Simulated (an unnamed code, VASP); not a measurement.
**Two plane-wave programs on Mg**

```xyz
1
Lattice="-1.8241 1.8241 1.7282 1.8241 -1.8241 1.7282 1.8241 1.8241 -1.7282" Properties=species:S:1:pos:R:3 pbc="T T T"
Mg    0.0000    0.0000    0.0000
```

Alike in both runs: task relaxation of cell and atoms; functional r2SCAN; k mesh 16 × 16 × 16; occupations fermi-dirac, width 0.15 eV; no spin polarisation.

|  | VASP | unnamed code |
| --- | --- | --- |
| version | VASP 6.6.1 | unnamed code |
| potentials or method | VASP PAW PBE potentials, release 64 (Mg) | scalar-relativistic, plane waves, PAW |
| plane-wave cutoff (eV) | 600 | 500 |
| valence electrons in the cell | 2 | 10 |

|  | VASP | unnamed code | unnamed code less VASP |
| --- | --- | --- | --- |
| gap on the k mesh at the Fermi level, each at its own relaxed structure (eV) | none | none | - |
| relaxed volume (Å³/atom) | 22.40 | 22.55 | +0.155 |
| relaxed length of the cell vector where the two differ most in proportion (Å) | 3.076 | 3.083 | +0.0071 |

VASP's potentials were made for PBE, not for r2SCAN. A gap of «none» marks a metal or a gap that the smearing closes. VASP's potentials hold 2 valence electrons a cell and the unnamed code's 10, so a difference there can come from the potentials and not from the codes.
